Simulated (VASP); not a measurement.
# Cs2KYF6 (P1) in VASP: a series of runs, part 2 of 2

VASP 6.6.1. The steps go on from the part before.

**3. Single point, LDA**

Contents of INCAR:

```
SYSTEM = Cs2KYF6
PREC = Accurate ; ENCUT = 520
EDIFF = 1E-7 ; ISMEAR = -1
SIGMA = 0.05 ; LREAL = Auto
LASPH = .True. ; NELM = 60
ALGO = Normal ; ISIF = 2
LWAVE = .False. ; LCHARG = .False.
NBANDS = 186
```

Contents of KPOINTS:

```
Automatic mesh
0
Gamma
  1 1 1
  0 0 0
```

Contents of POSCAR:

```
Cs2KYF6
1.0
    9.4450000000      0.0000000000      0.0000000000
    0.0000000000      9.4450000000      0.0000000000
    0.0000000000      0.0000000000      9.4450000000
K Cs Y F
4 8 4 24
Direct
    0.5191847538      0.5318898888      0.4971095818
    0.0044150344     -0.0007411329      0.4991635786
   -0.0093594494      0.4993223928      0.0208470090
    0.5034621493     -0.0072736898      0.0041926945
    0.2515087348      0.2278560085      0.2333403917
    0.7445738486      0.7627104288      0.7339968237
    0.7770566437      0.7736686077      0.1881312864
    0.2563049232      0.2340074113      0.7384753838
    0.7398305982      0.2335733192      0.7375754367
    0.2031445209      0.7370672313      0.2920487030
    0.2616199047      0.7757543674      0.7354049762
    0.7943779778      0.2255690842      0.2740603494
    0.0072948650     -0.0074113287     -0.0277818952
    0.5054208576      0.5048597141      0.0312122816
    0.4985812599     -0.0037586024      0.4809317099
   -0.0087559555      0.4915404976      0.5195341451
    0.2126733722      0.5332451032      0.5777977766
    0.5205929063      0.2233986236      0.5167496030
    0.7799364743      0.4440656432      0.4741132875
    0.4630809952      0.7885865537      0.5169190048
    0.4172578084      0.4762308100      0.2473478031
    0.5767707782      0.4948438327      0.8214505029
    0.7171731075     -0.0144838539      0.4707464267
   -0.0283006882      0.7087453679      0.4604129169
    0.2669772366      0.0031974590      0.4645844362
    0.0248703017      0.2646585495      0.5222551615
    0.0365060879     -0.0158073055      0.2016728428
    0.0093170990     -0.0161778719      0.7429751191
    0.7030492324      0.4800529381      0.1205611435
    0.0281312864      0.2228480678      0.0262890418
    0.3020328216      0.6138380095      0.0200317628
   -0.0392271043      0.7802435151     -0.0293806247
   -0.0690629963      0.5463102170      0.7469348862
    0.0619481207      0.4817257808      0.2990471149
    0.2265007941      0.0163684489     -0.0635044997
    0.5625516146      0.7197564849     -0.0038750662
    0.7963155109      0.0353308629     -0.0216940180
    0.4310640551      0.2897194283     -0.0027104288
    0.4834303864      0.0141874007      0.7218951826
    0.5087453679      0.0102382213      0.2596823716
```

Potentials or basis: VASP PAW LDA potentials, release 64 (K_sv, Cs_sv, Y_sv, F).

Launch:

```
> cat potpaw_LDA.64/K_sv/POTCAR potpaw_LDA.64/Cs_sv/POTCAR potpaw_LDA.64/Y_sv/POTCAR potpaw_LDA.64/F/POTCAR > POTCAR
> mpirun -np 1 vasp_gam > vasp.out
```

Wall time 3.5 min (1 thread of Intel Xeon Platinum 8559C (Emerald Rapids), shared host); peak memory 0.52 GiB.

Results (log left out):

- Free energy: -228.7155 eV
- Pressure: -0.7 GPa
- Largest force: 2.566 eV/Å
- Band gap on the k mesh: 5.33 eV

Forces in eV/Å, atoms in the order of the input:
```
K   -0.253 -0.727 -0.141
K   -0.087 -0.138 -0.779
K    0.195 -0.075 -0.121
K   -0.263  0.114 -0.489
Cs  -0.038  0.060  0.135
Cs  -0.153  0.065  0.155
Cs  -0.237  0.047  0.794
Cs   0.293  0.077 -0.068
Cs  -0.261  0.199 -0.093
Cs   0.787  0.006 -0.410
Cs  -0.093 -0.021  0.479
Cs  -0.097 -0.001 -0.231
Y    1.723  1.578  0.478
Y   -2.020 -0.108  0.346
Y   -0.965  2.227  0.831
Y    1.108  0.263  0.381
F   -0.254 -0.260 -0.119
F   -0.061  0.004 -0.068
F   -0.536  0.088  0.132
F    0.123 -1.703  0.118
F    0.471  0.260  0.066
F    0.206 -0.229 -0.963
F    1.197 -0.201  0.113
F   -0.454  0.358  0.268
F    0.186  0.048  0.111
F   -0.219  0.139  0.117
F   -0.337 -0.287  0.023
F   -0.240  0.038  0.561
F    1.206 -0.114  0.357
F   -0.324  0.043 -0.381
F   -0.281 -0.203 -0.335
F   -0.016 -1.176 -0.002
F    0.349 -0.630 -0.716
F   -0.507 -0.260  0.075
F    0.567 -0.261  0.184
F    0.430  0.879  0.017
F   -1.718  0.195  0.020
F    0.213 -0.077 -0.159
F    0.271 -0.205 -0.375
F    0.088 -0.012 -0.310
```

Stress tensor (GPa, compression positive):
```
-0.11  0.09  0.11
 0.09 -0.47 -0.39
 0.11 -0.39 -1.41
```

Levels at points of the mesh, in eV from the valence-band top:
```tsv
k point	band 157	band 158	band 159	band 160	band 161	band 162	band 163	band 164
(0.00, 0.00, 0.00)	-0.40	-0.39	-0.22	0.00	5.33	6.60	6.87	6.96
```

Caveat: the k points lie up to 0.67 Å⁻¹ apart; spin-orbit coupling is left out, which moves the levels of the heavy elements; forces of over 1 eV/Å act on the atoms, so gaps and moduli don't describe the material at rest.

**4. Single point, LDA**

Contents of INCAR:

```
PREC = Accurate ; ENCUT = 520
EDIFF = 1E-6 ; ISMEAR = -1
SIGMA = 0.05 ; LREAL = Auto
LASPH = True ; NELM = 80
ALGO = Normal ; ISIF = 2
LWAVE = False ; LCHARG = False
NBANDS = 186
```

Contents of KPOINTS:

```
regular mesh
0
Gamma
  1 1 1
```

Contents of POSCAR:

```
Cs2KYF6
1.0
    9.4450000000      0.0000000000      0.0000000000
    0.0000000000      9.4450000000      0.0000000000
    0.0000000000      0.0000000000      9.4450000000
K Cs Y F
4 8 4 24
Direct
    0.5231445209      0.5055373213      0.4925145580
   -0.0262361038     -0.0016410799      0.4511169931
   -0.0330757014      0.5221492853      0.0156061408
    0.4984753838     -0.0287877184     -0.0029433563
    0.2463525675      0.2132874537      0.2306511382
    0.7515722605      0.7791106406      0.7425092642
    0.7768343039      0.7894547380      0.1903546850
    0.2597035469      0.2420434092      0.7318369508
    0.7365378507      0.2315087348      0.7246161990
    0.1955743780      0.7433139227      0.2788777131
    0.2735627316      0.7903335098      0.7184965590
    0.7736368449      0.2373530969      0.2677077819
    0.0141768131      0.0089253573     -0.0235044997
    0.4967919534      0.5031868714      0.0366649021
    0.4875595553      0.0109793542      0.4941556379
   -0.0083006882      0.5080148227      0.5446797247
    0.2308734780      0.5097723663      0.5678030704
    0.5343356273      0.2434303864      0.4689677078
    0.7713816834      0.4523345686      0.5381365802
    0.4496664902      0.7728639492      0.4941450503
    0.4460984648      0.4798835363      0.2587506617
    0.6064160932      0.4695394389      0.8607623081
    0.6890524087     -0.0533615670      0.5234621493
   -0.0282053997      0.7271784013      0.5118581260
    0.2523028057      0.0179142403      0.4833774484
    0.0086289042      0.2711911064      0.5575860244
    0.0354155638     -0.0272631022      0.1912546321
    0.0020434092      0.0258125993      0.7522710429
    0.7170142933      0.5081630492      0.1365060879
    0.0488830069      0.2243303335     -0.0035256750
    0.2976389624      0.5977024881      0.0295606141
   -0.0178930651      0.7840550556     -0.0548120699
   -0.0669984119      0.4975224987      0.7571942827
   -0.0061090524      0.4610164108      0.3164107994
    0.2386447856     -0.0080889359     -0.0276124934
    0.5793753309      0.7072631022      0.0036527263
    0.7889465326      0.0484383272     -0.0002858655
    0.4402011646      0.2771095818     -0.0062149285
    0.4642773954      0.0138062467      0.7075913182
    0.5038962414      0.0171201694      0.2684595024
```

Launch:

```
> cat potpaw_LDA.64/K_sv/POTCAR potpaw_LDA.64/Cs_sv/POTCAR potpaw_LDA.64/Y_sv/POTCAR potpaw_LDA.64/F/POTCAR > POTCAR
> mpirun -np 1 vasp_gam > vasp.out
```

It took 3.5 min on 1 thread of Intel Xeon Platinum 8559C (Emerald Rapids), shared host; peak memory 0.52 GiB.

Results (log left out):

- Free energy: -227.5185 eV
- Pressure: -0.5 GPa
- Largest force: 2.603 eV/Å
- Band gap on the k mesh: 5.45 eV

Forces in eV/Å, atoms in the order of the input:
```
K   -0.334  0.217  0.247
K    0.283  0.261  0.969
K    0.112 -0.438  0.002
K    0.004  0.430  0.046
Cs   0.305  0.461  0.031
Cs   0.125 -0.585  0.363
Cs  -0.300 -0.217  0.493
Cs  -0.336  0.083  0.199
Cs   0.255  0.184  0.317
Cs   0.735 -0.530  0.031
Cs  -0.774 -0.430  0.510
Cs  -0.203  0.653 -0.056
Y   -0.135 -0.011 -1.690
Y    0.050 -0.965  1.971
Y   -1.418  0.191 -2.174
Y    0.526 -2.149 -0.702
F   -0.757  0.222  0.069
F   -0.178 -1.154  0.410
F    0.100  0.344 -0.443
F    0.167  0.725 -0.172
F   -0.249 -0.142 -0.414
F    0.849 -0.315 -2.130
F    1.766  0.103 -0.313
F    0.056  0.716 -0.159
F    0.251 -0.128 -0.063
F   -0.071  0.231 -0.286
F   -0.253 -0.058  1.480
F   -0.078 -0.248 -0.339
F   -0.113 -0.381 -0.060
F   -0.009  0.970  0.190
F   -0.748  0.278 -0.353
F   -0.166 -0.176  0.286
F    0.250  0.279  0.480
F    0.182  0.356  0.019
F    0.252 -0.157 -0.063
F   -0.125  1.459 -0.342
F   -0.276 -0.281  0.124
F   -0.050  0.230  0.236
F    0.182  0.140  1.660
F    0.122 -0.171 -0.373
```

Stress tensor (GPa, compression positive):
```
-0.87 -0.49 -0.16
-0.49 -1.43 -0.37
-0.16 -0.37  0.85
```

Levels at points of the mesh, in eV from the valence-band top:
```csv
k point,band 156,band 157,band 158,band 159,band 160,band 161,band 162,band 163,band 164,band 165
"(0.00, 0.00, 0.00)",-0.22,-0.15,-0.11,-0.05,0.00,5.45,6.78,6.84,6.98,7.11
```

Caveat: the k points lie up to 0.67 Å⁻¹ apart; spin-orbit coupling is left out, which moves the levels of the heavy elements; forces of over 1 eV/Å act on the atoms, so gaps and moduli don't describe the material at rest. A k mesh can miss the band edges.

**5. Overview**

| cell | gap on the mesh (eV) | pressure (GPa) | largest force (eV/Å) |
| --- | --- | --- | --- |
| as given, atomic positions A | 5.92 | -0.7 | 2.16 |
| as given, atomic positions B | 5.33 | -0.7 | 2.57 |
| as given, atomic positions C | 5.45 | -0.5 | 2.60 |

Alike in all rows: task single point; level LDA; potentials or basis VASP PAW LDA potentials, release 64 (K_sv, Cs_sv, Y_sv, F); no spin polarisation; k mesh 1 × 1 × 1; cutoff (eV) 520; smearing fermi-dirac 0.05 eV.

Caveats: all runs use coarse meshes; spin-orbit coupling is left out, which moves the levels of the heavy elements; forces of over 1 eV/Å act on the atoms, so gaps and moduli don't describe the material at rest.

Total energies depend on the potentials used, so only differences within one code and one set of settings carry meaning.
